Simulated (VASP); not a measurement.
# Al4N in VASP: further runs, part 2 of 2

VASP 6.6.1. Earlier steps stand in the parts before.

**3. Single point, PBE**

The input, INCAR:

```
SYSTEM = Al4N
PREC = Accurate ; ENCUT = 520
EDIFF = 1E-6 ; ISMEAR = 0
SIGMA = 0.1 ; LREAL = .False.
LASPH = .True. ; NELM = 120
ALGO = Normal ; ISIF = 2
LWAVE = .False. ; LCHARG = .True.
LDIPOL = .True. ; IDIPOL = 3
DIPOL = 0.5 0.5 0.331 ; GGA = PE
LELF = .True. ; LVHAR = .True.
LVACPOTAV = .True. ; NBANDS = 16
GGA_COMPAT = .False. ; NELMDL = -8
```

The input, KPOINTS:

```
Automatic mesh
0
Gamma
  9 7 1
  0 0 0
```

The input, POSCAR:

```
Al4N
1.0
    2.8567582918      0.0000000000      0.0000000000
    0.0000000000      4.0400663207      0.0000000000
    0.0000000000      0.0000000000     19.7432786975
Al N
4 1
Direct
    0.5000000000      0.5000000000      0.2026005944
    0.0000000000      0.0000000000      0.2749482105
    0.5000000000      0.5000000000      0.3495466415
    0.0000000000      0.0000000000      0.4175232910
    0.0000000000      0.5000000000      0.4110846581
```

Potentials or basis: VASP PAW PBE potentials, release 64 (Al, N).

On the command line:

```console
cat potpaw_PBE.64/Al/POTCAR potpaw_PBE.64/N/POTCAR > POTCAR
mpirun -np 1 vasp_std > vasp.out
```

OUTCAR:

```text
SYSTEM = Al4N
   PREC = Accurate
   ENCUT = 520
   EDIFF = 1E-6
   ISMEAR = 0
   LREAL = .False.
   LASPH = .True.
   NELM = 120
   ISIF = 2
   GGA = PE
   NELMDL = -8

 ion  position               nearest neighbor table
   1  0.500  0.500  0.203-   2 2.86   2 2.86   2 2.86   2 2.86   3 2.90
   2  0.000  0.000  0.275-   4 2.81   1 2.86   1 2.86   1 2.86   1 2.86   3 2.88   3 2.88   3 2.88
                             3 2.88
   3  0.500  0.500  0.350-   5 1.88   5 1.88   4 2.81   4 2.81   4 2.81   4 2.81   2 2.88   2 2.88
                             2 2.88   2 2.88   1 2.90
   4  0.000  0.000  0.418-   5 2.02   5 2.02   3 2.81   3 2.81   3 2.81   3 2.81   2 2.81
   5  0.000  0.500  0.411-   3 1.88   3 1.88   4 2.02   4 2.02

  LATTYP: Found a simple orthorhombic cell.
 ALAT       =     2.8567582918
 B/A-ratio  =     1.4142135624
 C/A-ratio  =     6.9110777605

  Lattice vectors:

 A1 = (   2.8567582918,   0.0000000000,   0.0000000000)
 A2 = (   0.0000000000,   4.0400663207,   0.0000000000)
 A3 = (   0.0000000000,   0.0000000000,  19.7432786975)

Analysis of symmetry for initial positions (statically):
[... 184 lines left out ...]
 Fermi energy:        -0.2433145734

 k-point     1 :       0.0000    0.0000    0.0000
  band No.  band energies     occupation
      1     -16.0542      2.00000
      2      -9.7044      2.00000
      3      -6.3578      2.00000
      4      -5.8582      2.00000
      5      -4.6936      2.00000
      6      -2.7600      2.00000
[... 357 lines left out ...]
      3      -6.2831      2.00000
      4      -4.7062      2.00000
      5      -3.9524      2.00000
      6      -3.1985      2.00000
[... 8 lines left out ...]
     15       4.2791      0.00000
     16       5.3635      0.00000

------------------------ aborting loop because EDIFF is reached ----------------------------------------

  FORCE on cell =-STRESS in cart. coord.  units (eV):
  Direction    XX          YY          ZZ          XY          YZ          ZX
  --------------------------------------------------------------------------------------
  -------------------------------------------------------------------------------------
  Total        2.9708724     -3.2474999     -0.2695675      0.0000000      0.0000000      0.0000000
  in kB       20.8887913    -22.8338145     -1.8953821      0.0000000      0.0000000      0.0000000
  external PRESSURE =      -1.2801351 kB  Pullay stress =       0.0000000 kB

 VOLUME and BASIS-vectors are now :
 -----------------------------------------------------------------------------
  energy-cutoff  :      520.00
  volume of cell :      227.87
      direct lattice vectors                 reciprocal lattice vectors
     2.856758292  0.000000000  0.000000000     0.350047116  0.000000000  0.000000000
     0.000000000  4.040066321  0.000000000     0.000000000  0.247520689  0.000000000
     0.000000000  0.000000000 19.743278697     0.000000000  0.000000000  0.050650149

 POSITION                                       TOTAL-FORCE (eV/Angst)
 -----------------------------------------------------------------------------------
      1.42838      2.02003      4.00000         0.000000      0.000000      0.428853
      0.00000      0.00000      5.42838         0.000000      0.000000     -0.630604
      1.42838      2.02003      6.90120         0.000000      0.000000      0.156662
      0.00000      0.00000      8.24328         0.000000      0.000000      0.044835
      0.00000      2.02003      8.11616         0.000000      0.000000      0.000253
 -----------------------------------------------------------------------------------
    total drift:                               -0.000000     -0.000000     -0.000033

  FREE ENERGIE OF THE ION-ELECTRON SYSTEM (eV)
  ---------------------------------------------------
  free  energy   TOTEN  =       -22.7553169870 eV

  energy  without entropy=      -22.7487756347  energy(sigma->0) =      -22.75204631

 vacuum level on the upper side and lower side of the slab         3.678         3.773
```

OSZICAR:

```text
N       E                     dE             d eps       ncg     rms          rms(c)
DAV:   1     0.798687005125E+02    0.79869E+02   -0.52910E+03   640   0.737E+02
DAV:   2    -0.120433590586E+02   -0.91912E+02   -0.82667E+02   912   0.145E+02
DAV:   3    -0.265741871914E+02   -0.14531E+02   -0.14165E+02   928   0.602E+01
[... 20 lines left out ...]
DAV:  24    -0.227553006001E+02   -0.33729E-04   -0.28934E-06   744   0.515E-03    0.744E-04
DAV:  25    -0.227553125773E+02   -0.11977E-04   -0.89669E-07   600   0.250E-03    0.485E-04
DAV:  26    -0.227553151287E+02   -0.25514E-05   -0.16994E-07   640   0.120E-03    0.271E-04
DAV:  27    -0.227553165634E+02   -0.14347E-05   -0.14627E-07   632   0.972E-04    0.171E-04
DAV:  28    -0.227553169870E+02   -0.42359E-06   -0.27027E-08   608   0.546E-04
   1 F= -.22755317E+02 E0= -.22752046E+02  d E =-.654135E-02
```

stdout:

```text
POSCAR found type information on POSCAR AlN
 POSCAR found :  2 types and       5 ions
 scaLAPACK will be used
 LDA part: xc-table for (Slater+PW92), standard interpolation
 POSCAR, INCAR and KPOINTS ok, starting setup
 FFT: planning ... GRIDC
 FFT: planning ... GRID_SOFT
 FFT: planning ... GRID
 WAVECAR not read
 entering main loop
 -----------------------------------------------------------------------------
|                                                                             |
|           W    W    AA    RRRRR   N    N  II  N    N   GGGG   !!!           |
|           W    W   A  A   R    R  NN   N  II  NN   N  G    G  !!!           |
|           W    W  A    A  R    R  N N  N  II  N N  N  G       !!!           |
|           W WW W  AAAAAA  RRRRR   N  N N  II  N  N N  G  GGG   !            |
|           WW  WW  A    A  R   R   N   NN  II  N   NN  G    G                |
|           W    W  A    A  R    R  N    N  II  N    N   GGGG   !!!           |
|                                                                             |
|     Did not find any points to average over, which means that no vacuum     |
|     field-free region was found. Please increase the size of  your cell     |
|     in the dimension of the dipole correction to obtain accurate            |
|     workfunction values.                                                    |
|                                                                             |
 -----------------------------------------------------------------------------
```

It took 2.1 min on 1 thread of Intel Xeon 8481C, shared host; peak memory 0.35 GiB.

Results:

| Quantity | Value |
| --- | --- |
| Free energy | -22.7553 eV |
| Largest force | 0.631 eV/Å |
| Band gap on the k mesh | zero (an odd number of electrons rules out a gap without spin polarisation) |

Forces in eV/Å, atoms in the order of the input:
```
Al   0.000  0.000  0.429
Al   0.000  0.000 -0.631
Al   0.000  0.000  0.157
Al   0.000  0.000  0.045
N    0.000  0.000  0.000
```
